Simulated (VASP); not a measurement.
# CoSi16 (a cell with a defect) in VASP: single point with PBE+D3(BJ)

Aim: the single point of CoSi16 (a cell with a defect) with PBE+D3(BJ).

Program: VASP 6.6.1. These are calculated values, not measurements. Logs are shortened: lines on timing, memory, paths and dates and some standing lists are left out, and cuts for length are marked.

## Step 1: The cell of the first run

The cell holds a defect, 17 atoms: a = 7.679 Å, b = 7.679 Å, c = 7.679 Å, α = 60.00°, β = 60.00°, γ = 60.00°.

## Step 2: Single point, PBE+D3(BJ), collinear spin, ferromagnetic start

Contents of INCAR:

```
ALGO = Normal
EDIFF = 1E-6
ENCUT = 520
GGA = PE
GGA_COMPAT = False
ISIF = 2
ISMEAR = 0
ISPIN = 2
IVDW = 12
LASPH = True
LCHARG = False
LMAXMIX = 4
LORBIT = 11
LREAL = False
LWAVE = False
MAGMOM = 0 0 0 0 0 0 0 0 0 0 0 0 0 0 0 0 0.32
NBANDS = 54
NELM = 200
PREC = Accurate
SIGMA = 0.05
```

Contents of KPOINTS:

```
k-points
0
Gamma
  2 2 2
```

Contents of POSCAR:

```
CoSi16
1.0
    0.0000000000      5.4300000000      5.4300000000
    5.4300000000      0.0000000000      5.4300000000
    5.4300000000      5.4300000000      0.0000000000
Si Co
16 1
Direct
   -0.0115599448     -0.0127695212      0.0323988029
    0.1323153775      0.1314975138      0.1167245856
    0.0054924494      0.0058716390      0.4855941068
    0.1076370166      0.1082097606      0.6548882136
    0.0027420810      0.5046796501     -0.0113466851
    0.1281876611      0.6132132597      0.1277000000
    0.0065330571      0.4835396869      0.4965382136
    0.1232357274      0.6239677716      0.6179104972
    0.5055231123      0.0017153775     -0.0109424494
    0.6142861878      0.1266650092      0.1284296501
    0.4829026703      0.0064643646      0.4972553407
    0.6234934622      0.1233973297      0.6183428177
    0.5018149171      0.5002843462     -0.0062915285
    0.6281542357      0.6271096685      0.1152680479
    0.5018427256      0.5019583794      0.4893570902
    0.6232267035      0.6231909761      0.6231697974
    0.8385197974      0.8391420810      0.4672063536
```

Potentials or basis: VASP PAW PBE potentials, release 64 (Si, Co).

Launch:

```
$ cat potpaw_PBE.64/Si/POTCAR potpaw_PBE.64/Co/POTCAR > POTCAR
$ mpirun -np 1 vasp_std > vasp.out
```

OUTCAR:

```text
EDIFF = 1E-6
   ENCUT = 520
   GGA = PE
   ISIF = 2
   ISMEAR = 0
   ISPIN = 2
   IVDW = 12
   LASPH = True
   LORBIT = 11
   LREAL = False
   NELM = 200
   PREC = Accurate
 IVDW          = 12

 ion  position               nearest neighbor table
   1  0.988  0.987  0.032-   2 2.35   6 2.35  10 2.35   4 2.37  17 2.73
   2  0.132  0.131  0.117-   3 2.31   5 2.34   9 2.34   1 2.35
   3  0.005  0.006  0.486-  17 2.30   2 2.31   4 2.36   8 2.40  12 2.40
   4  0.108  0.108  0.655-   3 2.36  11 2.36   7 2.36   1 2.37
   5  0.003  0.505  0.989-   8 2.33   2 2.34   6 2.34  14 2.35
   6  0.128  0.613  0.128-   7 2.31   5 2.34  13 2.34   1 2.35  17 3.10
   7  0.007  0.484  0.497-  17 2.31   6 2.31   4 2.36   8 2.38  16 2.40
   8  0.123  0.624  0.618-   5 2.33  15 2.37   7 2.38   3 2.40  17 2.42
   9  0.506  0.002  0.989-  12 2.32   2 2.34  10 2.34  14 2.35
  10  0.614  0.127  0.128-  11 2.31   9 2.34  13 2.34   1 2.35  17 3.09
  11  0.483  0.006  0.497-  17 2.31  10 2.31   4 2.36  12 2.38  16 2.40
  12  0.623  0.123  0.618-   9 2.32  15 2.37  11 2.38   3 2.40  17 2.42
  13  0.502  0.500  0.994-  16 2.32   6 2.34  10 2.34  14 2.35
  14  0.628  0.627  0.115-  15 2.35   5 2.35   9 2.35  13 2.35
  15  0.502  0.502  0.489-  14 2.35  16 2.36  12 2.37   8 2.37
  16  0.623  0.623  0.623-  13 2.32  15 2.36  17 2.39  11 2.40   7 2.40
  17  0.839  0.839  0.467-   3 2.30  11 2.31   7 2.31  16 2.39  12 2.42   8 2.42   1 2.73  10 3.09
                             6 3.10

  LATTYP: Found a face centered cubic cell.
 ALAT       =    10.8600000000

  Lattice vectors:

 A1 = (   0.0000000000,   5.4300000000,   5.4300000000)
 A2 = (   5.4300000000,   0.0000000000,   5.4300000000)
 A3 = (   5.4300000000,   5.4300000000,   0.0000000000)

Analysis of symmetry for initial positions (statically):
=====================================================================
 Subroutine PRICEL returns:
 Original cell was already a primitive cell.

 Routine SETGRP: Setting up the symmetry group for a
 face centered cubic supercell.

 Subroutine GETGRP returns: Found  1 space group operations
 (whereof  1 operations were pure point group operations)
 out of a pool of 48 trial point group operations.

The static configuration has the point symmetry C_1 .

Analysis of symmetry for dynamics (positions and initial velocities):
=====================================================================
 Subroutine PRICEL returns:
 Original cell was already a primitive cell.

 Routine SETGRP: Setting up the symmetry group for a
 face centered cubic supercell.

 Subroutine GETGRP returns: Found  1 space group operations
 (whereof  1 operations were pure point group operations)
 out of a pool of 48 trial point group operations.

The dynamic configuration has the point symmetry C_1 .

Analysis of structural, dynamic, and magnetic symmetry:
=====================================================================
 Subroutine PRICEL returns:
 Original cell was already a primitive cell.

 Routine SETGRP: Setting up the symmetry group for a
 face centered cubic supercell.

 Subroutine GETGRP returns: Found  1 space group operations
 (whereof  1 operations were pure point group operations)
 out of a pool of 48 trial point group operations.

The overall configuration has the point symmetry C_1 .

 Subroutine INISYM returns: Found  1 space group operations
 (whereof  1 operations are pure point group operations),
 and found     1 'primitive' translations

----------------------------------------------------------------------------------------

                                     Primitive cell

  volume of cell :     320.2060

  direct lattice vectors                    reciprocal lattice vectors
     0.000000000  5.430000000  5.430000000    -0.092081031  0.092081031  0.092081031
     5.430000000  0.000000000  5.430000000     0.092081031 -0.092081031  0.092081031
     5.430000000  5.430000000  0.000000000     0.092081031  0.092081031 -0.092081031

  length of vectors
     7.679179644  7.679179644  7.679179644     0.159489025  0.159489025  0.159489025

  position of ions in fractional coordinates (direct lattice)
     0.988440055  0.987230479  0.032398803
     0.132315377  0.131497514  0.116724586
     0.005492449  0.005871639  0.485594107
     0.107637017  0.108209761  0.654888214
[... 70 lines left out ...]
   k-points           NKPTS =      8   k-points in BZ     NKDIM =      8   number of bands    NBANDS=     54
   number of dos      NEDOS =    301   number of ions     NIONS =     17
   total plane-waves  NPLWV = 216000
   dimension x,y,z NGX =    60 NGY =   60 NGZ =   60
   dimension x,y,z NGXF=   120 NGYF=  120 NGZF=  120
   ions per type =              16   1
   NGX,Y,Z   is equivalent  to a cutoff of  12.99, 12.99, 12.99 a.u.
   NGXF,Y,Z  is equivalent  to a cutoff of  25.98, 25.98, 25.98 a.u.
 SYSTEM =  unknown system
   PREC   = accura    normal or accurate (medium, high low for compatibility)
   ISTART =      0    job   : 0-new  1-cont  2-samecut
   ICHARG =      2    charge: 1-file 2-atom 10-const
   ISPIN  =      2    spin polarized calculation?
   LNONCOLLINEAR =      F non collinear calculations
   LSORBIT =      F    spin-orbit coupling
   LASPH  =      T    aspherical Exc in radial PAW
   ENCUT  =  520.0 eV  38.22 Ry    6.18 a.u.  14.28 14.28 14.28*2*pi/ulx,y,z
   NELM   =    200;   NELMIN=  2; NELMDL= -5     # of ELM steps
   EDIFF  = 0.1E-05   stopping-criterion for ELM
   LREAL  =      F    real-space projection
[... 7 lines left out ...]
   TEBEG  =    0.0;   TEEND  =   0.0 temperature during run
   PSTRESS=    0.0 pullay stress
   NELECT =      73.0000    total number of electrons
   NUPDOWN=      -1.0000    fix difference up-down
   EMIN   =  10.00;   EMAX   =-10.00  energy-range for DOS
   EFERMI =   0.00;   METHOD = LEGACY
   ISMEAR =     0;   SIGMA  =   0.05  broadening in eV -4-tet -1-fermi 0-gaus
   EFERMI_NEDOS =   21; number of points for ismear=-14 and -15
   IALGO  =     38    algorithm
   IMIX   =      4    mixing-type and parameters
     AMIX     =   0.40;   BMIX     =  1.00
     AMIX_MAG =   1.60;   BMIX_MAG =  1.00
  volume/ion in A,a.u.               =      18.84       127.11
  Fermi-wavevector in a.u.,A,eV,Ry     =   1.000090  1.889897 13.608288  1.000181
  Thomas-Fermi vector in A             =   2.132424
   LORBIT       =     11    0 simple, 1 ext, 2 COOP (PROOUT), +10 PAW based schemes
   GGA     = PE    functional components
   LHFCALC =     F    Hartree Fock is set to
   AEXX    =    0.0000 exact exchange contribution
   IVDW    =    12    specifies the selected vdW correction
   LEPSILON=     F    determine dielectric tensor
   LRPA    =     F    only Hartree local field effects (RPA)
 spin polarized calculation
 Gauss-broadening in eV      SIGMA  =   0.05
  energy-cutoff  :      520.00
  volume of cell :      320.21
 maximum number of plane-waves:      8646
 NGX is ok and might be reduce to    60

 number of electron      73.0000000 magnetization       0.4698137

 Free energy of the ion-electron system (eV)
  ---------------------------------------------------
  ext. energy  EPLUGINS =         0.00000000
  ---------------------------------------------------
  free energy    TOTEN  =       -91.27394562 eV

  energy without entropy =      -91.26937829  energy(sigma->0) =      -91.27166196

 E-fermi :   6.4181     XC(G=0):  -9.6811

 val. band max:        6.3844264372   @ k =   0.0000   0.0000   0.0000
 cond. band min:       6.4567261327   @ k =   0.5000   0.0000   0.0000
 fundamental gap:      0.0722996955
 Fermi energy:         6.4181302643

 spin component 1

 k-point     1 :       0.0000    0.0000    0.0000
  band No.  band energies     occupation
      1      -5.8719      1.00000
      2      -3.5377      1.00000
      3      -3.5203      1.00000
      4      -3.5142      1.00000
      5      -3.4151      1.00000
      6      -1.8423      1.00000
[... 397 lines left out ...]
     47      10.4147      0.00000
     48      10.5249      0.00000
 Fermi energy:         6.4181302643

 spin component 2

 k-point     1 :       0.0000    0.0000    0.0000
  band No.  band energies     occupation
      1      -5.8603      1.00000
      2      -3.5237      1.00000
      3      -3.5050      1.00000
      4      -3.5025      1.00000
      5      -3.4066      1.00000
      6      -1.8292      1.00000
[... 397 lines left out ...]
     47      10.4241      0.00000
     48      10.5400      0.00000
 [bands above 48 left out]

------------------------ aborting loop because EDIFF is reached ----------------------------------------

 Edisp (eV)   -5.54777

 E8    (eV) :    -2.3036

  FORCE on cell =-STRESS in cart. coord.  units (eV):
  Direction    XX          YY          ZZ          XY          YZ          ZX
  --------------------------------------------------------------------------------------
  -------------------------------------------------------------------------------------
  Total      -0.72951    -0.79866     0.14013     1.54150    -1.44518    -1.47648
  in kB      -3.65018    -3.99614     0.70117     7.71303    -7.23107    -7.38767
  external pressure =       -2.32 kB  Pullay stress =        0.00 kB

 VOLUME and BASIS-vectors are now :
 -----------------------------------------------------------------------------
  energy-cutoff  :      520.00
  volume of cell :      320.21
      direct lattice vectors                 reciprocal lattice vectors
     0.000000000  5.430000000  5.430000000    -0.092081031  0.092081031  0.092081031
     5.430000000  0.000000000  5.430000000     0.092081031 -0.092081031  0.092081031
     5.430000000  5.430000000  0.000000000     0.092081031  0.092081031 -0.092081031

 POSITION                                       TOTAL-FORCE (eV/Angst)
 -----------------------------------------------------------------------------------
      5.53659      5.54315     10.72789         0.011022      0.009515     -0.002276
      1.34785      1.35229      1.43250         0.009834      0.009162     -0.007355
      2.66866      2.66660      0.06171         0.019510      0.023101      0.000457
      4.14362      4.14051      1.17205        -0.009700     -0.011050     -0.009585
      8.10880      5.38328      2.75530        -0.003735     -0.000945     -0.005959
      4.02316      1.38947      4.02581        -0.004493      0.000179     -0.001810
[... 9 lines left out ...]
      6.76774      6.76793      6.76805        -0.008297     -0.009516      0.037995
      7.09347      7.09009      9.10970        -0.007872     -0.008177      0.003344
 -----------------------------------------------------------------------------------
    total drift:                               -0.000276     -0.000277      0.000197

  FREE ENERGIE OF THE ION-ELECTRON SYSTEM (eV)
  ---------------------------------------------------
  free  energy   TOTEN  =       -96.8217124893 eV

  energy  without entropy=      -96.8171451669  energy(sigma->0) =      -96.81942883

 total charge

# of ion       s       p       d       tot
------------------------------------------
    1        0.730   0.953   0.000   1.684
    2        0.747   0.951   0.000   1.698
    3        0.738   0.955   0.000   1.693
    4        0.766   0.902   0.000   1.667
    5        0.746   0.958   0.000   1.704
    6        0.745   0.949   0.000   1.694
[... 9 lines left out ...]
   16        0.735   0.942   0.000   1.678
   17        0.409   0.458   7.614   8.481
--------------------------------------------------
tot         12.278  15.621   7.614  35.513

 magnetization (x)

# of ion       s       p       d       tot
------------------------------------------
    1       -0.000   0.005   0.000   0.005
    2       -0.000   0.005   0.000   0.005
    3        0.000   0.005   0.000   0.005
    4        0.001   0.007   0.000   0.008
    5       -0.001   0.001   0.000   0.000
    6       -0.000   0.004   0.000   0.004
[... 9 lines left out ...]
   16        0.000   0.009   0.000   0.009
   17        0.002   0.001   0.307   0.309
--------------------------------------------------
tot         -0.002   0.086   0.307   0.390
```

Run time: 15 min. Hardware: 1 thread of Oxide Virtual Turin-like, shared host; peak memory 0.7 GiB.

What came out:

```yaml
Free_energy: -96.8217 eV
Pressure: -0.2 GPa
Largest_force: 0.040 eV/Å
Net_moment: 0.47 μB per cell
Site_moments: Si +0.01, +0.00, -0.00 (each value once); Co +0.31 μB
Valence_electrons_inside_the_program's_atomic_spheres: Si 1.68, 1.70, 1.69, 1.67 (each value once); Co 8.48
Dispersion_energy_per_atom: -0.326 eV
```

Forces in eV/Å, atoms in the order of the input:
```
Si   0.011  0.010 -0.002
Si   0.010  0.009 -0.007
Si   0.020  0.023  0.000
Si  -0.010 -0.011 -0.010
Si  -0.004 -0.001 -0.006
Si  -0.004  0.000 -0.002
Si   0.007  0.013 -0.003
Si  -0.016  0.017 -0.002
Si   0.002 -0.004 -0.005
Si   0.003 -0.005 -0.002
Si   0.010  0.009 -0.002
Si   0.012 -0.015 -0.002
Si  -0.005 -0.007 -0.023
Si  -0.020 -0.022  0.018
Si   0.001  0.003  0.007
Si  -0.008 -0.010  0.038
Co  -0.008 -0.008  0.003
```

Caveat: the k points lie up to 0.50 Å⁻¹ apart.
